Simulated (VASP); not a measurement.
Here is a VASP 6.6.1 calculation.

Contents of INCAR:

```
  PREC = Accurate
  ENCUT = 500
  EDIFF = 1E-6
  ISMEAR = 0
  SIGMA = 0.1
  LREAL = F
  LASPH = T
  NELM = 120
  ALGO = Normal
  ISIF = 2
  LWAVE = F
  LCHARG = F
  GGA = PE
  NBANDS = 23
  GGA_COMPAT = F
```

File KPOINTS:

```
Automatic mesh
0
Gamma
  12 12 12
```

Contents of POSCAR:

```
Nb2Te
1.0
    0.0000000000      3.2171918469      3.2171918469
    3.2171918469      0.0000000000      3.2171918469
    3.2171918469      3.2171918469      0.0000000000
Nb Te
2 1
Direct
    0.2500000000      0.2500000000      0.2500000000
    0.7500000000      0.7500000000      0.7500000000
    0.0000000000      0.0000000000      0.0000000000
```

Potentials or basis: VASP PAW PBE potentials, release 64 (Nb_sv, Te).

Launch:

```console
$ cat potpaw_PBE.64/Nb_sv/POTCAR potpaw_PBE.64/Te/POTCAR > POTCAR
$ mpirun -np 1 vasp_std > vasp.out
```

(1) Estimate the pressure.

(2) Estimate the band gap on the k mesh.

## Answers

(1) -0.2 GPa.

(2) zero (bands 16 and 17 overlap by 2.06 eV).

Caveat: spin-orbit coupling is left out, which moves the levels of the heavy elements.

Time and hardware: the PBE single point behind this (3 atoms in its input) took 3.1 min (wall time) on one MPI rank of Intel Xeon 8481C. The host was shared, so the time is rough.
